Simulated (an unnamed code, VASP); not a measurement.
## Two plane-wave programs on Ta

```
Ta
1.0
     0.00000    2.04273    2.04273
     2.04273    0.00000    2.04273
     2.04273    2.04273    0.00000
Ta
1
Direct
  0.00000 0.00000 0.00000
```

Alike in both runs: task single point; functional LDA; k mesh 15 × 15 × 15; occupations fermi-dirac, width 0.1 eV; no spin polarisation.

|  | VASP | unnamed code |
| --- | --- | --- |
| version | VASP 6.6.1 | unnamed code |
| potentials or method | VASP PAW LDA potentials, release 64 (Ta_pv), cutoff 520 eV | plane waves (420 eV) with PAW, scalar-relativistic |
| valence electrons in the cell | 11 | 13 |

```tsv
	VASP	unnamed code	unnamed code less VASP
pressure (GPa)	10.3	9.4	-0.88
```

LDA's correlation is that of Perdew and Zunger in VASP and of Perdew and Wang (1992) in the unnamed code. VASP's potentials hold 11 valence electrons a cell and the unnamed code's 13, so a difference there can come from the potentials and not from the codes.

Neither program's run includes spin-orbit coupling.

Run times:

|  | VASP | unnamed code |
| --- | --- | --- |
| wall time | not given | 0.81 s |
| run on | 1 core | 2 threads |
| processor | Intel Xeon 8259CL | Arm Neoverse V2 |
| launch command | `mpirun -np 1 vasp_std > vasp.out` | `dft run input.yaml --threads 2 --pin off --max-ram 5120MiB --backend cpu --events-out ev --progress --plain --runs-dir out` |

Each run was timed once on a shared host, so it is rough. A run may also have computed things that aren't shown. The unnamed code was a development build.
